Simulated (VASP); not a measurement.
Write the native input for VASP 6.6.1 that does the following.

```
Task                   : single point
Functional             : PBEsol
Potentials or basis    : VASP PAW PBE potentials, release 64 (Ca_sv, F)
Cutoff                 : 600 eV
k mesh                 : 8 × 8 × 8
Occupations            : gaussian, width 0.05 eV
Spin                   : no spin polarisation
Dipole correction      : no
Further INCAR settings : ALGO = Normal; EDIFF = 1e-06; NBANDS = 19
```

The structure of CaF2 lies in POSCAR:

```
CaF2
1.0
    3.9583012000      0.0000000000      0.0000000000
    0.0000000000      3.9583012000      0.0000000000
    0.0000000000      0.0000000000      2.7124945175
Ca F
1 2
Direct
    0.0000000000      0.0000000000      0.5000000000
    0.0000000000      0.5000000000      0.0000000000
    0.5000000000      0.0000000000      0.0000000000
```

This cell differs from its parent crystal: ratio of the length along z to the lengths across it x 0.85, volume and fractional coordinates fixed.

The input as run:

INCAR

```
SYSTEM = CaF2
  PREC = Accurate
  ENCUT = 600
  EDIFF = 1E-6
  ISMEAR = 0
  SIGMA = 0.05
  LREAL = .False.
  LASPH = .True.
  NELM = 120
  ALGO = Normal
  ISIF = 2
  LWAVE = .False.
  LCHARG = .False.
  GGA = PS
  NBANDS = 19
  GGA_COMPAT = .False.
```

KPOINTS

```
regular mesh
0
Gamma
  8 8 8
  0 0 0
```

Potentials or basis: VASP PAW PBE potentials, release 64 (Ca_sv, F).

The run is started by

```sh
$ cat potpaw_PBE.64/Ca_sv/POTCAR potpaw_PBE.64/F/POTCAR > POTCAR
$ mpirun -np 1 vasp_std > vasp.out
```

Results of the run:

- Pressure: -2.8 GPa
- Band gap on the k mesh: 4.59 eV, indirect (least direct gap 4.93 eV)

Caveat: the PAW data sets were made with another functional, which shifts forces and pressure a little.

Wall time 50 s on 1 thread of AMD EPYC 9R45 (Zen 5), on a shared host, peak memory 0.17 GiB.
